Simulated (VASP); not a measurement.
# Zn (P2_1/m) in VASP: notebook

Zn is run at these levels: PBE; tasks: single point.

Program: VASP 6.6.1. These are calculated values, not measurements. Logs are shortened: lines on timing, memory, paths and dates and some standing lists are left out, and cuts for length are marked.

## 1. The cell of the first run

The structure is monoclinic, space group P2_1/m (No. 11). The conventional cell has a = 3.276 Å, b = 5.277 Å, c = 3.329 Å, α = 90.00°, β = 119.34°, γ = 90.00°. Within 4.2 Å of Zn (site symmetry m) lie 12 Zn at 3.17 to 3.34 Å.

## 2. Single point, PBE (Hg replaced by Zn, lengths x 0.955, strained)

INCAR

```
PREC = Accurate
ENCUT = 520
EDIFF = 1E-6
ISMEAR = 0
SIGMA = 0.1
LREAL = F
LASPH = T
NELM = 80
ALGO = Normal
ISIF = 2
LWAVE = F
LCHARG = F
GGA = PE
NBANDS = 19
```

KPOINTS

```
Automatic mesh
0
Gamma
  6 4 6
```

POSCAR

```
Zn
1.0
    3.2755188442      0.0000000000      0.0000000000
    0.0000000000      5.2771448746      0.0000000000
   -1.6312370662      0.0000000000      2.9020513307
Zn
2
Direct
    0.6515596900      0.2500000000      0.8042281600
    0.3484403100      0.7500000000      0.1957718400
```

Potentials or basis: VASP PAW PBE potentials, release 64 (Zn).

The run is started by

```bash
$ cat potpaw_PBE.64/Zn/POTCAR > POTCAR
$ mpirun -np 1 vasp_std > vasp.out
```

OUTCAR:

```text
PREC = Accurate
   ENCUT = 520
   EDIFF = 1E-6
   ISMEAR = 0
   LREAL = F
   LASPH = T
   NELM = 80
   ISIF = 2
   GGA = PE

 ion  position               nearest neighbor table
   1  0.652  0.250  0.804-
   2  0.348  0.750  0.196-

  LATTYP: Found a simple monoclinic cell.
 ALAT       =     3.2755188442
 B/A-ratio  =     1.6110867089
 C/A-ratio  =     1.0163548333
 COS(beta)  =    -0.4899949704

  Lattice vectors:

 A1 = (   3.2755188442,   0.0000000000,   0.0000000000)
 A2 = (   0.0000000000,   5.2771448746,   0.0000000000)
 A3 = (  -1.6312370662,   0.0000000000,   2.9020513307)

Analysis of symmetry for initial positions (statically):
=====================================================================
 Subroutine PRICEL returns:
 Original cell was already a primitive cell.

 Routine SETGRP: Setting up the symmetry group for a
 simple monoclinic supercell.

 Subroutine GETGRP returns: Found  4 space group operations
 (whereof  2 operations were pure point group operations)
 out of a pool of  4 trial point group operations.

The static configuration has the point symmetry S_2 .
 The point group associated with its full space group is C_2h.

Analysis of symmetry for dynamics (positions and initial velocities):
=====================================================================
 Subroutine PRICEL returns:
 Original cell was already a primitive cell.

 Routine SETGRP: Setting up the symmetry group for a
 simple monoclinic supercell.

 Subroutine GETGRP returns: Found  4 space group operations
 (whereof  2 operations were pure point group operations)
 out of a pool of  4 trial point group operations.

The dynamic configuration has the point symmetry S_2 .
 The point group associated with its full space group is C_2h.

 Subroutine INISYM returns: Found  4 space group operations
 (whereof  2 operations are pure point group operations),
 and found     1 'primitive' translations

----------------------------------------------------------------------------------------

                                     Primitive cell

  volume of cell :      50.1631

  direct lattice vectors                    reciprocal lattice vectors
     3.275518844  0.000000000  0.000000000     0.305295145  0.000000000  0.171605771
     0.000000000  5.277144875  0.000000000     0.000000000  0.189496408  0.000000000
    -1.631237066  0.000000000  2.902051331     0.000000000  0.000000000  0.344583843

  length of vectors
     3.275518844  5.277144875  3.329089409     0.350219454  0.189496408  0.344583843

  position of ions in fractional coordinates (direct lattice)
     0.651559690  0.250000000  0.804228160
     0.348440310  0.750000000  0.195771840

  ion indices of the primitive-cell ions
   primitive index   ion index
                 1           1
                 2           2

----------------------------------------------------------------------------------------

 KPOINTS: Automatic mesh

Automatic generation of k-mesh.
 Grid dimensions read from file:
 generate k-points for:    6    4    6

 Generating k-lattice:

  Cartesian coordinates                     Fractional coordinates (reciprocal lattice)
     0.050882524  0.000000000  0.028600962     0.166666667  0.000000000  0.000000000
     0.000000000  0.047374102  0.000000000     0.000000000  0.250000000  0.000000000
     0.000000000  0.000000000  0.057430640     0.000000000  0.000000000  0.166666667

  Length of vectors
     0.058369909  0.047374102  0.057430640

  Shift w.r.t. Gamma in fractional coordinates (k-lattice)
     0.000000000  0.000000000  0.000000000

 Subroutine IBZKPT returns following result:
 ===========================================

 Found     60 irreducible k-points:

 Following reciprocal coordinates:
            Coordinates               Weight
  0.000000  0.000000  0.000000      1.000000
  0.166667  0.000000  0.000000      2.000000
  0.333333  0.000000  0.000000      2.000000
  0.500000  0.000000  0.000000      1.000000
  0.000000  0.250000  0.000000      2.000000
  0.166667  0.250000  0.000000      4.000000
[... 16 lines left out ...]
 -0.333333  0.250000  0.166667      4.000000
 -0.166667  0.250000  0.166667      4.000000
 [... further k-points ...]
   k-points           NKPTS =     60   k-points in BZ     NKDIM =     60   number of bands    NBANDS=     19
   number of dos      NEDOS =    301   number of ions     NIONS =      2
   total plane-waves  NPLWV =  26880
   dimension x,y,z NGX =    24 NGY =   40 NGZ =   28
   dimension x,y,z NGXF=    48 NGYF=   80 NGZF=   56
   ions per type =               2
   NGX,Y,Z   is equivalent  to a cutoff of  12.18, 12.60, 13.98 a.u.
   NGXF,Y,Z  is equivalent  to a cutoff of  24.36, 25.20, 27.96 a.u.
 SYSTEM =  unknown system
   PREC   = accura    normal or accurate (medium, high low for compatibility)
   ISTART =      0    job   : 0-new  1-cont  2-samecut
   ICHARG =      2    charge: 1-file 2-atom 10-const
   ISPIN  =      1    spin polarized calculation?
   LNONCOLLINEAR =      F non collinear calculations
   LSORBIT =      F    spin-orbit coupling
   LASPH  =      T    aspherical Exc in radial PAW
   ENCUT  =  520.0 eV  38.22 Ry    6.18 a.u.   6.09  9.81  6.19*2*pi/ulx,y,z
   NELM   =     80;   NELMIN=  2; NELMDL= -5     # of ELM steps
   EDIFF  = 0.1E-05   stopping-criterion for ELM
   LREAL  =      F    real-space projection
   EDIFFG = 0.1E-04   stopping-criterion for IOM
   NSW    =      0    number of steps for IOM
   IBRION =     -1    ionic relax: 0-MD 1-quasi-New 2-CG
   NFREE  =      0    steps in history (QN), initial steepest desc. (CG)
   ISIF   =      2    stress and relaxation
   ISYM   =      2    0-nonsym 1-usesym 2-fastsym
   POTIM  = 0.5000    time-step for ionic-motion
   TEBEG  =    0.0;   TEEND  =   0.0 temperature during run
   PSTRESS=    0.0 pullay stress
   NELECT =      24.0000    total number of electrons
   NUPDOWN=      -1.0000    fix difference up-down
   EMIN   =  10.00;   EMAX   =-10.00  energy-range for DOS
   EFERMI =   0.00;   METHOD = LEGACY
   ISMEAR =     0;   SIGMA  =   0.10  broadening in eV -4-tet -1-fermi 0-gaus
   EFERMI_NEDOS =   21; number of points for ismear=-14 and -15
   IALGO  =     38    algorithm
   IMIX   =      4    mixing-type and parameters
     AMIX     =   0.40;   BMIX     =  1.00
     AMIX_MAG =   1.60;   BMIX_MAG =  1.00
  volume/ion in A,a.u.               =      25.08       169.26
  Fermi-wavevector in a.u.,A,eV,Ry     =   1.280414  2.419632 22.306217  1.639461
  Thomas-Fermi vector in A             =   2.412843
   LORBIT       =      0    0 simple, 1 ext, 2 COOP (PROOUT), +10 PAW based schemes
   GGA     = PE    functional components
   LHFCALC =     F    Hartree Fock is set to
   AEXX    =    0.0000 exact exchange contribution
   IVDW    =     0    specifies the selected vdW correction
   LEPSILON=     F    determine dielectric tensor
   LRPA    =     F    only Hartree local field effects (RPA)
 non-spin polarized calculation
 Gauss-broadening in eV      SIGMA  =   0.10
  energy-cutoff  :      520.00
  volume of cell :       50.16
 maximum number of plane-waves:      1366
   NGX = 13   NGY = 19   NGZ = 13

 number of electron      24.0000016 magnetization

 Free energy of the ion-electron system (eV)
  ---------------------------------------------------
  ext. energy  EPLUGINS =         0.00000000
  ---------------------------------------------------
  free energy    TOTEN  =        -1.21267580 eV

  energy without entropy =       -1.20721772  energy(sigma->0) =       -1.20994676

 E-fermi :   0.1128     XC(G=0):  -9.1523

 val. band max:        0.1051472382   @ k =   0.3333   0.5000   0.3333
 cond. band min:       0.1201100803   @ k =   0.5000   0.0000   0.3333
 fundamental gap:      0.0149628421
 Fermi energy:         0.1127803912

 k-point     1 :       0.0000    0.0000    0.0000
  band No.  band energies     occupation
      1      -6.7531      2.00000
      2      -6.6180      2.00000
      3      -6.4414      2.00000
      4      -6.4373      2.00000
      5      -6.4043      2.00000
      6      -6.3855      2.00000
[... 11 lines left out ...]
     18      13.1790      0.00000
     19      13.5033      0.00000

 k-point     2 :       0.1667    0.0000    0.0000
  band No.  band energies     occupation
      1      -6.5705      2.00000
      2      -6.4991      2.00000
      3      -6.4168      2.00000
      4      -6.4094      2.00000
      5      -6.3802      2.00000
      6      -6.3693      2.00000
[... 11 lines left out ...]
     18      11.9358      0.00000
     19      12.5499      0.00000

 k-point     3 :       0.3333    0.0000    0.0000
  band No.  band energies     occupation
      1      -6.6001      2.00000
      2      -6.5332      2.00000
      3      -6.5120      2.00000
      4      -6.4318      2.00000
      5      -6.3676      2.00000
      6      -6.3209      2.00000
[... 11 lines left out ...]
     18       9.6434      0.00000
     19      11.2557      0.00000

 k-point     4 :       0.5000    0.0000    0.0000
  band No.  band energies     occupation
      1      -6.6356      2.00000
      2      -6.5728      2.00000
      3      -6.5628      2.00000
      4      -6.4515      2.00000
      5      -6.3394      2.00000
      6      -6.3383      2.00000
[... 11 lines left out ...]
     18       9.0885      0.00000
     19      10.7337      0.00000

 k-point     5 :       0.0000    0.2500    0.0000
  band No.  band energies     occupation
      1      -6.5905      2.00000
      2      -6.4869      2.00000
      3      -6.4547      2.00000
      4      -6.4235      2.00000
      5      -6.4189      2.00000
      6      -6.4034      2.00000
[... 11 lines left out ...]
     18      11.8847      0.00000
     19      13.6982      0.00000
[... 334 lines left out ...]
      2      -6.5433      2.00000
      3      -6.4745      2.00000
      4      -6.4476      2.00000
      5      -6.4216      2.00000
      6      -6.3143      2.00000
[... 11 lines left out ...]
     18       8.9374      0.00000
     19      11.7955      0.00000

 k-point    22 :       0.5000    0.2500    0.1667
  band No.  band energies     occupation
      1      -6.5785      2.00000
      2      -6.5430      2.00000
      3      -6.4719      2.00000
      4      -6.4627      2.00000
      5      -6.4167      2.00000
      6      -6.3235      2.00000
[... 11 lines left out ...]
     18       8.8775      0.00000
     19      11.8365      0.00000

 k-point    23 :      -0.3333    0.2500    0.1667
  band No.  band energies     occupation
      1      -6.5205      2.00000
      2      -6.4858      2.00000
      3      -6.4804      2.00000
      4      -6.4512      2.00000
      5      -6.3963      2.00000
      6      -6.3561      2.00000
[... 11 lines left out ...]
     18      10.8250      0.00000
     19      13.3353      0.00000

 k-point    24 :      -0.1667    0.2500    0.1667
  band No.  band energies     occupation
      1      -6.5427      2.00000
      2      -6.4648      2.00000
      3      -6.4499      2.00000
      4      -6.4243      2.00000
      5      -6.4050      2.00000
      6      -6.3638      2.00000
[... 11 lines left out ...]
     18      11.1148      0.00000
     19      11.7825      0.00000

 [... further k-points ...]

------------------------ aborting loop because EDIFF is reached ----------------------------------------

  FORCE on cell =-STRESS in cart. coord.  units (eV):
  Direction    XX          YY          ZZ          XY          YZ          ZX
  --------------------------------------------------------------------------------------
  -------------------------------------------------------------------------------------
  Total       -2.4986152     -1.7344482     -2.1161898      0.0000000      0.0000000      0.0267711
  in kB      -79.8042010    -55.3971856    -67.5897746      0.0000000      0.0000000      0.8550529
  external PRESSURE =     -67.5970537 kB  Pullay stress =       0.0000000 kB

 VOLUME and BASIS-vectors are now :
 -----------------------------------------------------------------------------
  energy-cutoff  :      520.00
  volume of cell :       50.16
      direct lattice vectors                 reciprocal lattice vectors
     3.275518844  0.000000000  0.000000000     0.305295145  0.000000000  0.171605771
     0.000000000  5.277144875  0.000000000     0.000000000  0.189496408  0.000000000
    -1.631237066  0.000000000  2.902051331     0.000000000  0.000000000  0.344583843

 POSITION                                       TOTAL-FORCE (eV/Angst)
 -----------------------------------------------------------------------------------
      0.82231      1.31929      2.33391         0.001687     -0.000000     -0.018581
      0.82197      3.95786      0.56814        -0.001687      0.000000      0.018581
 -----------------------------------------------------------------------------------
    total drift:                                0.000000      0.000000     -0.000000

  FREE ENERGIE OF THE ION-ELECTRON SYSTEM (eV)
  ---------------------------------------------------
  free  energy   TOTEN  =        -1.2126758014 eV

  energy  without entropy=       -1.2072177191  energy(sigma->0) =       -1.20994676
```

It took 20 s on 1 thread of AMD EPYC 9R45 (Zen 5), shared host; peak memory 0.16 GiB.

What came out:

```
Free energy            : -1.2127 eV
Pressure               : -6.8 GPa
Largest force          : 0.019 eV/Å
Band gap on the k mesh : zero (bands 12 and 13 overlap by 1.10 eV)
```

Forces on the atoms (eV/Å):
```
Zn   0.002  0.000 -0.019
Zn  -0.002  0.000  0.019
```

Caveat: the k points lie up to 0.37 Å⁻¹ apart, too coarse for converged energies and pressures of a metal; the cell differs from its parent crystal (Hg replaced by Zn, lengths x 0.955, strained).

## 3. Single point, PBE (Hg replaced by Zn, lengths x 0.955, strained)

INCAR

```
SYSTEM = Zn
ALGO = Fast
EDIFF = 1E-6
ENCUT = 520
GGA = PE
ISIF = 2
ISMEAR = 0
LASPH = .TRUE.
LCHARG = .FALSE.
LREAL = .FALSE.
LWAVE = .FALSE.
NBANDS = 19
NELM = 80
PREC = Accurate
SIGMA = 0.1
```

KPOINTS

```
k-points
0
G
  14 8 14
  0 0 0
```

POSCAR is that of step 2.

Potentials or basis: VASP PAW PBE potentials, release 64 (Zn).

The run is started by

```bash
$ cat potpaw_PBE.64/Zn/POTCAR > POTCAR
$ mpirun -np 1 vasp_std > vasp.out
```

It took 3 min on 1 thread of AMD EPYC 9R45 (Zen 5), shared host; peak memory 0.43 GiB.

The run converged. Its results:

| Quantity | Value |
| --- | --- |
| Free energy | -1.2712 eV |
| Pressure | -6.9 GPa |
| Largest force | 0.015 eV/Å |
| Band gap on the k mesh | zero (bands 12 and 13 overlap by 1.53 eV) |

Forces on the atoms (eV/Å):
```
Zn  -0.001  0.000 -0.015
Zn   0.001  0.000  0.015
```

Stress tensor (GPa, compression positive):
```
-6.72  0.00  0.01
 0.00 -7.21  0.00
 0.01  0.00 -6.84
```

Levels at points of the mesh, in eV from the Fermi level:
| k point | band 10 | band 11 | band 12 | band 13 | band 14 | band 15 |
| --- | --- | --- | --- | --- | --- | --- |
| (0.00, 0.00, 0.00) | -6.44 | -6.39 | -1.56 | -0.94 | 9.64 | 10.44 |
| (0.50, 0.00, 0.00) | -6.39 | -2.44 | -1.74 | 2.62 | 2.97 | 3.13 |
| (0.00, 0.50, 0.00) | -6.45 | -5.51 | -5.51 | 5.64 | 5.64 | 10.82 |
| (0.50, 0.50, 0.00) | -6.39 | -1.19 | -1.19 | -0.22 | -0.22 | 7.47 |
| (0.00, 0.00, 0.50) | -6.39 | -2.47 | -2.07 | 2.57 | 2.85 | 3.42 |
| (0.50, 0.00, 0.50) | -6.39 | -2.42 | -1.73 | 2.64 | 2.98 | 3.16 |
| (0.00, 0.50, 0.50) | -6.39 | -1.20 | -1.20 | -0.52 | -0.52 | 7.95 |
| (0.50, 0.50, 0.50) | -6.39 | -1.16 | -1.16 | -0.22 | -0.22 | 7.42 |

Caveat: the cell differs from its parent crystal (Hg replaced by Zn, lengths x 0.955, strained); the cell stands under tension.
